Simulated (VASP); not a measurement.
## Fe: single point with r2SCAN

Fe:

```xyz
1
Lattice="-1.3650 1.3650 1.3650 1.3650 -1.3650 1.3650 1.3650 1.3650 -1.3650" Properties=species:S:1:pos:R:3 pbc="T T T"
Fe    0.0000    0.0000    0.0000
```

| Quantity | Value |
| --- | --- |
| Program | VASP 6.6.1 |
| Task | single point |
| Functional | r2SCAN |
| Potentials or basis | VASP PAW PBE potentials, release 64 (Fe) |
| Cutoff | 660 eV |
| k mesh | 26 × 26 × 26 |
| Occupations | fermi-dirac, width 0.1 eV |
| Spin | no spin polarisation |
| Dipole correction | no |
| Further INCAR settings | ALGO = Normal; EDIFF = 1e-06; NBANDS = 10 |

* Pressure: 0.6 GPa
* Band gap on the k mesh: zero (band 4 reaches 7.98 eV, above the bottom of band 5 at 5.81 eV)

Levels at points of the mesh, in eV from the Fermi level:
| k point | band 1 | band 2 | band 3 | band 4 | band 5 | band 6 | band 7 | band 8 | band 9 |
| --- | --- | --- | --- | --- | --- | --- | --- | --- | --- |
| (0.00, 0.00, 0.00) | -9.60 | -2.01 | -2.01 | -2.01 | 0.00 | 0.00 | 27.18 | 27.18 | 27.18 |
| (0.50, 0.00, 0.00) | -5.35 | -3.43 | -0.06 | 0.28 | 0.36 | 1.36 | 9.17 | 20.17 | 23.39 |
| (0.50, 0.50, 0.50) | -5.06 | -5.06 | 1.02 | 1.02 | 1.02 | 11.31 | 11.31 | 11.31 | 17.59 |

It took 3.1 min on 1 thread of Intel Xeon 6975P-C, on a shared host, peak memory 0.19 GiB.

Caveat: the PAW data sets were made with another functional, which shifts forces and pressure a little; the run has no spin polarisation. Spin polarisation is off, so any magnetic state and its effect on volume and gap are missing.
